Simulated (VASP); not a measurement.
Input of a VASP 6.6.1 run:

File INCAR:

```
SYSTEM = Al
PREC     = Accurate       ! precision mode
ENCUT    = 500            ! plane-wave cutoff, eV
EDIFF    = 1E-6           ! SCF threshold, eV
ISMEAR   = -1             ! smearing method
SIGMA    = 0.08           ! smearing width, eV
LREAL    = .FALSE.        ! projectors in reciprocal space
LASPH    = .TRUE.         ! aspherical terms in the spheres
NELM     = 120            ! most SCF steps
ALGO     = Normal         ! electronic algorithm
ISIF     = 2              ! what is computed and relaxed
LWAVE    = .FALSE.        ! write WAVECAR
LCHARG   = .FALSE.        ! write CHGCAR
GGA      = CA             ! functional
ISYM     = 0            
NBANDS   = 8              ! bands
GGA_COMPAT= .FALSE.
```

KPOINTS

```
regular mesh
0
G
  16 16 16
  0 0 0
```

Contents of POSCAR:

```
Al
1.0
    0.0000000000      1.9085084708      1.9085084708
    1.9085084708      0.0000000000      1.9085084708
    1.9085084708      1.9085084708      0.0000000000
Al
1
Direct
    0.0000000000      0.0000000000      0.0000000000
```

Potentials or basis: VASP PAW LDA potentials, release 64 (Al).

Command:

```sh
$ cat potpaw_LDA.64/Al/POTCAR > POTCAR
$ mpirun -np 1 vasp_std > vasp.out
```

Task: Predict the pressure.

Result: 14.7 GPa.

Task: Predict the band gap on the k mesh.

Result: Zero (an odd number of electrons rules out a gap without spin polarisation).

Caveat: the cell stands under pressure.

Run time: the LDA single point behind this took 2.3 min on one MPI rank of Intel Xeon 8481C. The host was shared with other jobs.
